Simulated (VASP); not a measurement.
# FeO (Fm-3m) in VASP: settings compared, part 2 of 2

VASP 6.6.1. Earlier steps stand in the parts before.

## (3) Single point, LDA

The input, INCAR:

```
SYSTEM = FeO
PREC = Accurate
ENCUT = 600
EDIFF = 1E-6
ISMEAR = -1
SIGMA = 0.1
LREAL = .FALSE.
LASPH = .TRUE.
NELM = 120
ALGO = Normal
ISIF = 2
LWAVE = .FALSE.
LCHARG = .TRUE.
GGA = CA
LELF = .TRUE.
LVHAR = .TRUE.
NBANDS = 14
GGA_COMPAT = .FALSE.
```

The input, KPOINTS:

```
Automatic mesh
0
G
  8 8 8
  0 0 0
```

The input, POSCAR:

```
FeO
1.0
    0.0000000000      1.9822290000      1.9822290000
    1.9822290000      0.0000000000      1.9822290000
    1.9822290000      1.9822290000      0.0000000000
Fe O
1 1
Direct
    0.0000000000      0.0000000000      0.0000000000
    0.5000000000      0.5000000000      0.5000000000
```

Potentials or basis: VASP PAW LDA potentials, release 64 (Fe, O).

The run is started by

```
$ cat potpaw_LDA.64/Fe/POTCAR potpaw_LDA.64/O/POTCAR > POTCAR
$ mpirun -np 1 vasp_std > vasp.out
```

OUTCAR:

```text
SYSTEM = FeO
   PREC = Accurate
   ENCUT = 600
   EDIFF = 1E-6
   ISMEAR = -1
   LREAL = .FALSE.
   LASPH = .TRUE.
   NELM = 120
   ISIF = 2
   GGA = CA

 ion  position               nearest neighbor table
   1  0.000  0.000  0.000-   2 1.98   2 1.98   2 1.98   2 1.98   2 1.98   2 1.98
   2  0.500  0.500  0.500-   1 1.98   1 1.98   1 1.98   1 1.98   1 1.98   1 1.98

  LATTYP: Found a face centered cubic cell.
 ALAT       =     3.9644580000

  Lattice vectors:

 A1 = (   0.0000000000,   1.9822290000,   1.9822290000)
 A2 = (   1.9822290000,   0.0000000000,   1.9822290000)
 A3 = (   1.9822290000,   1.9822290000,   0.0000000000)

Analysis of symmetry for initial positions (statically):
=====================================================================
 Subroutine PRICEL returns:
 Original cell was already a primitive cell.

 Routine SETGRP: Setting up the symmetry group for a
 face centered cubic supercell.

 Subroutine GETGRP returns: Found 48 space group operations
 (whereof 48 operations were pure point group operations)
 out of a pool of 48 trial point group operations.

The static configuration has the point symmetry O_h .

Analysis of symmetry for dynamics (positions and initial velocities):
=====================================================================
 Subroutine PRICEL returns:
 Original cell was already a primitive cell.

 Routine SETGRP: Setting up the symmetry group for a
 face centered cubic supercell.

 Subroutine GETGRP returns: Found 48 space group operations
 (whereof 48 operations were pure point group operations)
 out of a pool of 48 trial point group operations.

The dynamic configuration has the point symmetry O_h .

 Subroutine INISYM returns: Found 48 space group operations
 (whereof 48 operations are pure point group operations),
 and found     1 'primitive' translations

----------------------------------------------------------------------------------------

                                     Primitive cell

  volume of cell :      15.5773

  direct lattice vectors                    reciprocal lattice vectors
     0.000000000  1.982229000  1.982229000    -0.252241290  0.252241290  0.252241290
     1.982229000  0.000000000  1.982229000     0.252241290 -0.252241290  0.252241290
     1.982229000  1.982229000  0.000000000     0.252241290  0.252241290 -0.252241290

  length of vectors
     2.803295136  2.803295136  2.803295136     0.436894730  0.436894730  0.436894730

  position of ions in fractional coordinates (direct lattice)
     0.000000000  0.000000000  0.000000000
     0.500000000  0.500000000  0.500000000

  ion indices of the primitive-cell ions
   primitive index   ion index
                 1           1
                 2           2

----------------------------------------------------------------------------------------

 KPOINTS: Automatic mesh

Automatic generation of k-mesh.
 Grid dimensions read from file:
 generate k-points for:    8    8    8

 Generating k-lattice:

[... 23 lines left out ...]
  0.125000  0.125000  0.000000      6.000000
[... 16 lines left out ...]
  0.500000  0.250000  0.125000     48.000000
 -0.375000  0.250000  0.125000     24.000000
 [... further k-points ...]
   k-points           NKPTS =     29   k-points in BZ     NKDIM =     29   number of bands    NBANDS=     14
   number of dos      NEDOS =    301   number of ions     NIONS =      2
   total plane-waves  NPLWV =  13824
   dimension x,y,z NGX =    24 NGY =   24 NGZ =   24
   dimension x,y,z NGXF=    48 NGYF=   48 NGZF=   48
   ions per type =               1   1
   NGX,Y,Z   is equivalent  to a cutoff of  14.23, 14.23, 14.23 a.u.
   NGXF,Y,Z  is equivalent  to a cutoff of  28.47, 28.47, 28.47 a.u.
 SYSTEM =  FeO
   PREC   = accura    normal or accurate (medium, high low for compatibility)
   ISTART =      0    job   : 0-new  1-cont  2-samecut
   ICHARG =      2    charge: 1-file 2-atom 10-const
   ISPIN  =      1    spin polarized calculation?
   LNONCOLLINEAR =      F non collinear calculations
   LSORBIT =      F    spin-orbit coupling
   LASPH  =      T    aspherical Exc in radial PAW
   ENCUT  =  600.0 eV  44.10 Ry    6.64 a.u.   5.60  5.60  5.60*2*pi/ulx,y,z
   NELM   =    120;   NELMIN=  2; NELMDL= -5     # of ELM steps
   EDIFF  = 0.1E-05   stopping-criterion for ELM
   LREAL  =      F    real-space projection
   EDIFFG = 0.1E-04   stopping-criterion for IOM
   NSW    =      0    number of steps for IOM
   IBRION =     -1    ionic relax: 0-MD 1-quasi-New 2-CG
   NFREE  =      0    steps in history (QN), initial steepest desc. (CG)
   ISIF   =      2    stress and relaxation
   ISYM   =      2    0-nonsym 1-usesym 2-fastsym
   POTIM  = 0.5000    time-step for ionic-motion
   TEBEG  =    0.0;   TEEND  =   0.0 temperature during run
   PSTRESS=    0.0 pullay stress
   NELECT =      14.0000    total number of electrons
   NUPDOWN=      -1.0000    fix difference up-down
   EMIN   =  10.00;   EMAX   =-10.00  energy-range for DOS
   EFERMI =   0.00;   METHOD = LEGACY
   ISMEAR =    -1;   SIGMA  =   0.10  broadening in eV -4-tet -1-fermi 0-gaus
   EFERMI_NEDOS =   21; number of points for ismear=-14 and -15
   IALGO  =     38    algorithm
   IMIX   =      4    mixing-type and parameters
     AMIX     =   0.40;   BMIX     =  1.00
     AMIX_MAG =   1.60;   BMIX_MAG =  1.00
  volume/ion in A,a.u.               =       7.79        52.56
  Fermi-wavevector in a.u.,A,eV,Ry     =   1.579866  2.985515 33.959839  2.495978
  Thomas-Fermi vector in A             =   2.680181
   LORBIT       =      0    0 simple, 1 ext, 2 COOP (PROOUT), +10 PAW based schemes
   GGA     = CA    functional components
   LHFCALC =     F    Hartree Fock is set to
   AEXX    =    0.0000 exact exchange contribution
   IVDW    =     0    specifies the selected vdW correction
   LEPSILON=     F    determine dielectric tensor
   LRPA    =     F    only Hartree local field effects (RPA)
 non-spin polarized calculation
  energy-cutoff  :      600.00
  volume of cell :       15.58
 maximum number of plane-waves:       534
 NGX is ok and might be reduce to    24
   NGX = 11   NGY = 11   NGZ = 11

 number of electron      14.0000007 magnetization

 Free energy of the ion-electron system (eV)
  ---------------------------------------------------
  ext. energy  EPLUGINS =         0.00000000
  ---------------------------------------------------
  free energy    TOTEN  =       -15.98094103 eV

  energy without entropy =      -15.83976317  energy(sigma->0) =      -15.91035210

 E-fermi :   8.5178     XC(G=0): -14.1165

 val. band max:        8.4884196329   @ k =  -0.3750   0.3750   0.0000
 cond. band min:       8.5290723683   @ k =   0.5000   0.3750   0.1250
 fundamental gap:      0.0406527353
 Fermi energy:         8.5178331816

 k-point     1 :       0.0000    0.0000    0.0000
  band No.  band energies     occupation
      1     -14.0970      2.00000
      2       3.7678      2.00000
      3       3.7678      2.00000
      4       3.7678      2.00000
      5       6.4938      2.00000
      6       6.4938      2.00000
      7       6.4938      2.00000
      8       7.0326      2.00000
      9       7.0326      2.00000
     10      11.1071      0.00000
     11      25.3758      0.00000
     12      28.8526      0.00000
     13      28.8527      0.00000
     14      28.8527      0.00000
[... 377 lines left out ...]
      1     -12.1993      2.00000
      2      -1.1287      2.00000
      3       0.6566      2.00000
      4       1.1270      2.00000
      5       7.6121      1.99977
      6       7.8598      1.99723
      7       8.4290      1.41706
      8       9.5926      0.00004
      9      10.2305      0.00000
     10      16.7277      0.00000
     11      19.7960      0.00000
     12      21.3719      0.00000
     13      24.8838      0.00000
     14      32.2001      0.00000

 [... further k-points ...]

------------------------ aborting loop because EDIFF is reached ----------------------------------------

  FORCE on cell =-STRESS in cart. coord.  units (eV):
  Direction    XX          YY          ZZ          XY          YZ          ZX
  --------------------------------------------------------------------------------------
  -------------------------------------------------------------------------------------
  Total        0.7500222      0.7500222      0.7500222     -0.0000000      0.0000000     -0.0000000
  in kB       77.1424146     77.1424146     77.1424146     -0.0000000      0.0000000     -0.0000000
  external PRESSURE =      77.1424146 kB  Pullay stress =       0.0000000 kB

 VOLUME and BASIS-vectors are now :
 -----------------------------------------------------------------------------
  energy-cutoff  :      600.00
  volume of cell :       15.58
      direct lattice vectors                 reciprocal lattice vectors
     0.000000000  1.982229000  1.982229000    -0.252241290  0.252241290  0.252241290
     1.982229000  0.000000000  1.982229000     0.252241290 -0.252241290  0.252241290
     1.982229000  1.982229000  0.000000000     0.252241290  0.252241290 -0.252241290

 POSITION                                       TOTAL-FORCE (eV/Angst)
 -----------------------------------------------------------------------------------
      0.00000      0.00000      0.00000         0.000000      0.000000      0.000000
      1.98223      1.98223      1.98223        -0.000000      0.000000      0.000000
 -----------------------------------------------------------------------------------
    total drift:                                0.000000     -0.000000     -0.000000

  FREE ENERGIE OF THE ION-ELECTRON SYSTEM (eV)
  ---------------------------------------------------
  free  energy   TOTEN  =       -15.9809410261 eV

  energy  without entropy=      -15.8397631677  energy(sigma->0) =      -15.91035210
```

OSZICAR:

```text
N       E                     dE             d eps       ncg     rms          rms(c)
DAV:   1     0.818053909130E+02    0.81805E+02   -0.81252E+03   852   0.149E+03
DAV:   2    -0.134218307020E+02   -0.95227E+02   -0.83704E+02   896   0.280E+02
DAV:   3    -0.180704191156E+02   -0.46486E+01   -0.44828E+01   920   0.683E+01
DAV:   4    -0.181097970515E+02   -0.39378E-01   -0.39344E-01   884   0.600E+00
DAV:   5    -0.181101867232E+02   -0.38967E-03   -0.38967E-03   950   0.644E-01    0.176E+01
DAV:   6    -0.168604992827E+02    0.12497E+01   -0.12500E+01   864   0.648E+01    0.128E+01
DAV:   7    -0.160316305903E+02    0.82887E+00   -0.44234E+00   838   0.424E+01    0.704E+00
DAV:   8    -0.159885563994E+02    0.43074E-01   -0.29806E-01   956   0.969E+00    0.109E+00
DAV:   9    -0.159812826610E+02    0.72737E-02   -0.22523E-02   978   0.296E+00    0.146E-01
DAV:  10    -0.159809452503E+02    0.33741E-03   -0.18658E-03   990   0.801E-01    0.559E-02
DAV:  11    -0.159809519742E+02   -0.67239E-05   -0.13020E-04  1198   0.156E-01    0.272E-02
DAV:  12    -0.159809416068E+02    0.10367E-04   -0.16698E-05  1122   0.754E-02    0.817E-03
DAV:  13    -0.159809410261E+02    0.58072E-06   -0.42864E-06  1038   0.289E-02
   1 F= -.15980941E+02 E0= -.15910352E+02  d E =-.141178E+00
```

stdout:

```text
POSCAR found type information on POSCAR FeO
 POSCAR found :  2 types and       2 ions
 scaLAPACK will be used
 LDA part: xc-table for (Slater(with rela. corr.)+CA(PZ))
 , standard interpolation
 POSCAR, INCAR and KPOINTS ok, starting setup
 FFT: planning ... GRIDC
 FFT: planning ... GRID_SOFT
 FFT: planning ... GRID
 WAVECAR not read
 entering main loop
```

Run time: 13 s. Hardware: 1 thread of Intel Xeon 8259CL, shared host; peak memory 0.13 GiB.

What came out:

```yaml
Free_energy: -15.9809 eV
Pressure: 7.7 GPa
Band_gap_on_the_k_mesh: zero (band 7 reaches 8.58 eV, above the bottom of band 8 at 7.03 eV)
```

Caveat: the run has no spin polarisation; semilocal functionals often make such compounds metallic where correlation or magnetic order opens a gap, which also shifts bond lengths. With open d or f shells a metallic result of LDA can be an artefact of self-interaction; +U or a hybrid may open a gap.

## (4) Single point, PBE, collinear spin, ferromagnetic start

The input, INCAR:

```
SYSTEM = FeO
PREC = Accurate
ENCUT = 600
EDIFF = 1E-6
ISMEAR = -1
SIGMA = 0.1
LREAL = .FALSE.
LASPH = .TRUE.
NELM = 200
ALGO = Normal
ISIF = 2
LWAVE = .FALSE.
LCHARG = .FALSE.
ISPIN = 2
MAGMOM = -1 -4
LORBIT = 11
LMAXMIX = 4
GGA = PE
NBANDS = 18
GGA_COMPAT = .FALSE.
```

KPOINTS is that of step 3.

POSCAR is that of step 3.

Potentials or basis: VASP PAW PBE potentials, release 64 (Fe, O).

The run is started by

```
$ cat potpaw_PBE.64/Fe/POTCAR potpaw_PBE.64/O/POTCAR > POTCAR
$ mpirun -np 1 vasp_std > vasp.out
```

OUTCAR:

```text
SYSTEM = FeO
   PREC = Accurate
   ENCUT = 600
   EDIFF = 1E-6
   ISMEAR = -1
   LREAL = .FALSE.
   LASPH = .TRUE.
   NELM = 200
   ISIF = 2
   ISPIN = 2
   LORBIT = 11
   GGA = PE

 ion  position               nearest neighbor table
   1  0.000  0.000  0.000-   2 1.98   2 1.98   2 1.98   2 1.98   2 1.98   2 1.98
   2  0.500  0.500  0.500-   1 1.98   1 1.98   1 1.98   1 1.98   1 1.98   1 1.98

  LATTYP: Found a face centered cubic cell.
 ALAT       =     3.9644580000

  Lattice vectors:

 A1 = (   0.0000000000,   1.9822290000,   1.9822290000)
 A2 = (   1.9822290000,   0.0000000000,   1.9822290000)
 A3 = (   1.9822290000,   1.9822290000,   0.0000000000)

Analysis of symmetry for initial positions (statically):
=====================================================================
 Subroutine PRICEL returns:
 Original cell was already a primitive cell.

 Routine SETGRP: Setting up the symmetry group for a
 face centered cubic supercell.

[... 703 lines left out ...]
      5       5.3809      1.00000
      6       5.3809      1.00000
[... 493 lines left out ...]
     17      39.5946      0.00000
     18      41.6964      0.00000

 [... further k-points ...]

------------------------ aborting loop because EDIFF is reached ----------------------------------------

  FORCE on cell =-STRESS in cart. coord.  units (eV):
  Direction    XX          YY          ZZ          XY          YZ          ZX
  --------------------------------------------------------------------------------------
  -------------------------------------------------------------------------------------
  Total        6.1318137      6.1318137      6.1318137      0.0000000     -0.0000000     -0.0000000
  in kB      630.6785518    630.6785518    630.6785518      0.0000000     -0.0000000     -0.0000000
  external PRESSURE =     630.6785518 kB  Pullay stress =       0.0000000 kB

 VOLUME and BASIS-vectors are now :
 -----------------------------------------------------------------------------
  energy-cutoff  :      600.00
  volume of cell :       15.58
      direct lattice vectors                 reciprocal lattice vectors
     0.000000000  1.982229000  1.982229000    -0.252241290  0.252241290  0.252241290
     1.982229000  0.000000000  1.982229000     0.252241290 -0.252241290  0.252241290
     1.982229000  1.982229000  0.000000000     0.252241290  0.252241290 -0.252241290

 POSITION                                       TOTAL-FORCE (eV/Angst)
 -----------------------------------------------------------------------------------
      0.00000      0.00000      0.00000         0.000000     -0.000000      0.000000
      1.98223      1.98223      1.98223         0.000000      0.000000     -0.000000
 -----------------------------------------------------------------------------------
    total drift:                                0.000000     -0.000000     -0.000000

  FREE ENERGIE OF THE ION-ELECTRON SYSTEM (eV)
  ---------------------------------------------------
  free  energy   TOTEN  =       -14.1563232406 eV

  energy  without entropy=      -14.0904192988  energy(sigma->0) =      -14.12337127

 total charge

# of ion       s       p       d       tot
------------------------------------------
    1        0.370   0.559   6.411   7.340
    2        1.564   3.547   0.000   5.111
--------------------------------------------------
tot          1.934   4.105   6.411  12.451

 magnetization (x)

# of ion       s       p       d       tot
------------------------------------------
    1       -0.027  -0.022  -2.834  -2.883
    2       -0.034  -0.143   0.000  -0.178
--------------------------------------------------
tot         -0.061  -0.166  -2.834  -3.061
```

OSZICAR:

```text
N       E                     dE             d eps       ncg     rms          rms(c)
DAV:   1     0.766110672086E+02    0.76611E+02   -0.77792E+03  2336   0.109E+03
DAV:   2    -0.598682048704E+01   -0.82598E+02   -0.72214E+02  2160   0.228E+02
DAV:   3    -0.992809647199E+01   -0.39413E+01   -0.37527E+01  2388   0.508E+01
DAV:   4    -0.995272407891E+01   -0.24628E-01   -0.24604E-01  2512   0.377E+00
DAV:   5    -0.995286222216E+01   -0.13814E-03   -0.13814E-03  2458   0.292E-01    0.283E+01
DAV:   6    -0.140188672368E+02   -0.40660E+01   -0.54185E+00  2686   0.417E+01    0.150E+01
DAV:   7    -0.141256374885E+02   -0.10677E+00   -0.13999E+00  2706   0.219E+01    0.100E+01
DAV:   8    -0.141551155390E+02   -0.29478E-01   -0.16581E-01  2990   0.665E+00    0.658E+00
DAV:   9    -0.141287840537E+02    0.26331E-01   -0.89877E-02  2908   0.564E+00    0.252E+00
DAV:  10    -0.141498397949E+02   -0.21056E-01   -0.16044E-02  2870   0.189E+00    0.135E+00
DAV:  11    -0.141561003209E+02   -0.62605E-02   -0.20472E-02  2838   0.254E+00    0.333E-01
DAV:  12    -0.141563133876E+02   -0.21307E-03   -0.16849E-03  2316   0.351E-01    0.134E-01
DAV:  13    -0.141563167578E+02   -0.33702E-05   -0.27482E-05  2720   0.517E-02    0.419E-02
DAV:  14    -0.141563216705E+02   -0.49127E-05   -0.22384E-06  2458   0.199E-02    0.157E-02
DAV:  15    -0.141563231381E+02   -0.14676E-05   -0.18435E-06  2302   0.268E-02    0.881E-03
DAV:  16    -0.141563232406E+02   -0.10246E-06   -0.39459E-07  1166   0.651E-03
   1 F= -.14156323E+02 E0= -.14123371E+02  d E =-.659039E-01  mag=    -3.1044
```

stdout:

```text
POSCAR found type information on POSCAR FeO
 POSCAR found :  2 types and       2 ions
 scaLAPACK will be used
 LDA part: xc-table for (Slater+PW92), standard interpolation
 POSCAR, INCAR and KPOINTS ok, starting setup
 FFT: planning ... GRIDC
 FFT: planning ... GRID_SOFT
 FFT: planning ... GRID
 WAVECAR not read
 entering main loop
```

Run time: 35 s. Hardware: 1 thread of Intel Xeon 8259CL, shared host; peak memory 0.16 GiB.

Results:

- Free energy: -14.1563 eV
- Pressure: 63.1 GPa
- Net moment: -3.10 μB per cell
- Site moments: Fe -2.88; O -0.18 μB
- Valence electrons inside the program's atomic spheres: Fe 7.34; O 5.11

Caveat: a cell with one magnetic atom can't hold antiferromagnetic order, which such compounds often take; semilocal functionals often make such compounds metallic where correlation or magnetic order opens a gap, which also shifts bond lengths. With open d or f shells a metallic result of PBE can be an artefact of self-interaction; +U or a hybrid may open a gap.

## (5) Overview

| level | potentials or basis | spin | gap on the mesh (eV) | pressure (GPa) |
| --- | --- | --- | --- | --- |
| PBE | VASP PAW PBE potentials, release 64 (Fe, O) | off | none | 30.9 |
| LDA | VASP PAW LDA potentials, release 64 (Fe, O) | off | none | 7.7 |
| PBE | VASP PAW PBE potentials, release 64 (Fe, O) | collinear, ferromagnetic start | none | 63.1 |

Alike in all rows: task single point; cell as given; k mesh 8 × 8 × 8; cutoff (eV) 600; smearing fermi-dirac 0.1 eV.

Caveats: semilocal functionals often make such compounds metallic where correlation or magnetic order opens a gap, which also shifts bond lengths; a cell with one magnetic atom can't hold antiferromagnetic order, which such compounds often take (some runs).

Absolute energies hang on the potentials; compare differences alone.
